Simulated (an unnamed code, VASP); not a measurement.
**One calculation of Hg, two programs**

```xyz
1
Lattice="2.1770 -2.1294 0.0821 2.1770 2.1294 0.0821 -0.2282 0.0000 2.8057" Properties=species:S:1:pos:R:3 pbc="T T T"
Hg    2.0629    0.0000    1.4849
```

Alike in both runs: task single point; functional PBE; k mesh 14 × 14 × 14; occupations gaussian, width 0.1 eV; no spin polarisation.

|  | VASP | unnamed code |
| --- | --- | --- |
| version | VASP 6.6.1 | unnamed code |
| potentials or method | VASP PAW PBE potentials, release 64 (Hg_sv_GW) | scalar-relativistic, plane waves, PAW |
| plane-wave cutoff (eV) | 550 | 420 |
| valence electrons in the cell | 20 | 20 |

|  | VASP | unnamed code | unnamed code less VASP |
| --- | --- | --- | --- |
| gap on the k mesh at the Fermi level (eV) | none | none | - |
| pressure (GPa) | 3.9 | 4.2 | +0.23 |
| traceless stress, the component that is largest in VASP (GPa) | 3.08 | 3.05 | -0.025 |

A gap of «none» marks a metal or a gap that the smearing closes.

Spin-orbit coupling is off throughout.

Time and hardware:

|  | VASP | unnamed code |
| --- | --- | --- |
| wall time | not given | 28 s |
| run on | 1 core | 1 thread |
| processor | AMD EPYC 9R45 (Zen 5) | not recorded |
| launch command | `mpirun -np 1 vasp_std > vasp.out` | `dft run input.yaml --threads 1 --pin off --max-ram 1331MiB --backend cpu --events-out ev --progress --plain --runs-dir out` |

Each time is that of a single run on a host shared with other jobs, which can slow it. A time includes anything else that the run computed. The unnamed code was a development build.
